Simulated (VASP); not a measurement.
Here is a VASP 6.6.1 calculation.

The input INCAR:

```
PREC     = Accurate       # precision mode
ENCUT    = 600            # plane-wave cutoff, eV
EDIFF    = 1E-7           # SCF threshold, eV
ISMEAR   = 0              # smearing method
SIGMA    = 0.15           # smearing width, eV
LREAL    = False          # projectors in reciprocal space
LASPH    = True           # aspherical terms in the spheres
NELM     = 120            # most SCF steps
ALGO     = Normal         # electronic algorithm
ISIF     = 3              # what is computed and relaxed
LWAVE    = False          # write WAVECAR
LCHARG   = False          # write CHGCAR
GGA      = PE             # functional
IBRION   = 2              # ionic algorithm
NSW      = 36             # ionic steps
EDIFFG   = -0.08          # ionic threshold
GGA_COMPAT= False        
NELMIN   = 4
```

The input KPOINTS:

```
regular mesh
0
Gamma
  2 2 3
```

POSCAR

```
In3PN2
1.0
    3.0607795100     -5.2955088900      0.0000000000
    3.0607795100      5.2955088900      0.0000000000
   -0.0231587000      0.0000000000      3.4923198900
In P N
3 1 2
Direct
    0.0000000000      0.5000000000      0.5000000000
    0.5000000000      0.0000000000      0.5000000000
    0.5000000000      0.5000000000      0.5000000000
    0.0000000000      0.0000000000      0.0000000000
    0.6680000000      0.3320000000      0.0000000000
    0.3320000000      0.6680000000      0.0000000000
```

Potentials or basis: VASP PAW PBE potentials, release 64 (In_d, P, N).

Command:

```console
$ cat potpaw_PBE.64/In_d/POTCAR potpaw_PBE.64/P/POTCAR potpaw_PBE.64/N/POTCAR > POTCAR
$ mpirun -np 1 vasp_std > vasp.out
```

**Question.** What does it give for the space group after relaxing (to 0.1 Å)?

**Answer.** P6/mmm (No. 191).

**Question.** What does it give for the relaxed volume?

**Answer.** 16.79 Å³/atom.

Stress tensor (GPa, compression positive):
```
-0.11  0.00 -0.24
 0.00 -0.09  0.00
-0.24  0.00 -0.47
```

Caveat: the k points lie up to 0.70 Å⁻¹ apart in the final cell.

Time and hardware: the PBE cell relaxation behind this (6 atoms in its input) took 3.3 min of wall time on one MPI rank of Intel Xeon (Emerald Rapids). The host was shared with other jobs, which can slow a run.
